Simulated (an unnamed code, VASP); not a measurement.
## One calculation of PtSe2, two programs

```
Pt Se
1.0
     3.72865    0.00000    0.00000
    -1.86433    3.22911    0.00000
     0.00000    0.00000    5.48824
Pt Se
1 2
Direct
  0.00000 0.00000 0.00000
  0.33333 0.66667 0.23749
  0.66667 0.33333 0.76251
```

Change from the starting cell: uniaxial_z strain +4.0%.

Alike in both runs: task single point; functional PBE; k mesh 12 × 12 × 6; occupations fermi-dirac, width 0.02 eV; no spin polarisation.

|  | VASP | unnamed code |
| --- | --- | --- |
| version | VASP 6.6.1 | unnamed code |
| potentials or method | VASP PAW PBE potentials, release 64 (Pt, Se) | plane waves, PAW |
| plane-wave cutoff (eV) | 500 | 420 |
| valence electrons in the cell | 22 | 50 |

The unnamed code gave:

| Quantity | Value |
| --- | --- |
| pressure (GPa) | 2.8 |
| traceless stress, the component that is largest in VASP (GPa) | -0.89 |
| rms of the force components (eV/Å) | 0.065 |

**Question.** Which values does VASP return?

**Answer.** Pressure (GPa): 2.8; traceless stress, the component that is largest in VASP (GPa): -0.89; rms of the force components (eV/Å): 0.066.

Atom by atom the forces differ by 0.000 eV/Å (rms over components). The functional is the same, so the differences come from potentials, cutoffs and numerics. VASP's potentials hold 22 valence electrons a cell and the unnamed code's 50, so a difference there can come from the potentials and not from the codes.

Spin-orbit coupling is off throughout.

Run times:

|  | VASP | unnamed code |
| --- | --- | --- |
| wall time | not given | 3.9 s |
| run on | 1 core | 2 threads |
| processor | Intel Xeon 8259CL | AMD EPYC 7R13 (Zen 3) |
| launch command | `mpirun -np 1 vasp_std > vasp.out` | `dft run input.yaml --threads 2 --pin off --max-ram 29491MiB --backend cpu --events-out ev --progress --plain --runs-dir out` |

Each time is that of a single run on a shared host, so it is rough. A time includes anything else that the run computed. The unnamed code was a development build.
